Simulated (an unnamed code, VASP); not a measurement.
Two plane-wave programs on CdCo2Se3

```
Cd Co Se
1.0
     4.18360    0.00000    0.00000
    -2.09180    3.62310    0.00000
     0.00000    0.00000    9.14658
Cd Co Se
1 2 3
Direct
  0.00000 0.00000 0.50000
  0.00000 0.00000 0.19535
  0.00000 0.00000 0.80465
  0.50000 0.00000 0.00000
  0.00000 0.50000 0.00000
  0.50000 0.50000 0.00000
```

Alike in both runs: task relaxation of cell and atoms; functional PBE; k mesh 3 × 3 × 2; occupations gaussian, width 0.15 eV; collinear spin.

|  | VASP | unnamed code |
| --- | --- | --- |
| version | VASP 6.6.1 | unnamed code |
| potentials or method | VASP PAW PBE potentials, release 64 (Cd, Co, Se) | scalar-relativistic, plane waves, PAW |
| plane-wave cutoff (eV) | 600 | 420 |
| valence electrons in the cell | 48 | 102 |

```csv
,VASP,unnamed code,unnamed code less VASP
"gap on the k mesh at the Fermi level, each at its own relaxed structure (eV)",none,none,-
net moment per atom (μB),0.56,0.56,+0.005
size of the moment on the site where the two differ most (μB),1.62,1.58,-0.033
relaxed volume (Å³/atom),31.29,31.47,+0.180
relaxed length of the cell vector where the two differ most in proportion (Å),5.418,5.431,+0.0129
```

Site moments also hang on the region over which each program counts them. A gap of «none» marks a metal or a gap that the smearing closes. VASP's potentials hold 48 valence electrons a cell and the unnamed code's 102, so a difference there can come from the potentials and not from the codes.

The k mesh is coarse, so the values compare programs but aren't converged. Noted on VASP's run: the volume moved by over 15 %.

Cost of the runs:

- unnamed code: 209 s of wall time on 1 thread of an Arm Neoverse V1, started by `dft run input.yaml --threads 1 --pin off --max-ram 2560MiB --backend cpu --events-out ev --progress --plain --runs-dir out`.

Each run was timed once on a host shared with other jobs, which can slow it. The unnamed code's time covers its whole relaxation, of 15 steps. The unnamed code was a development build.
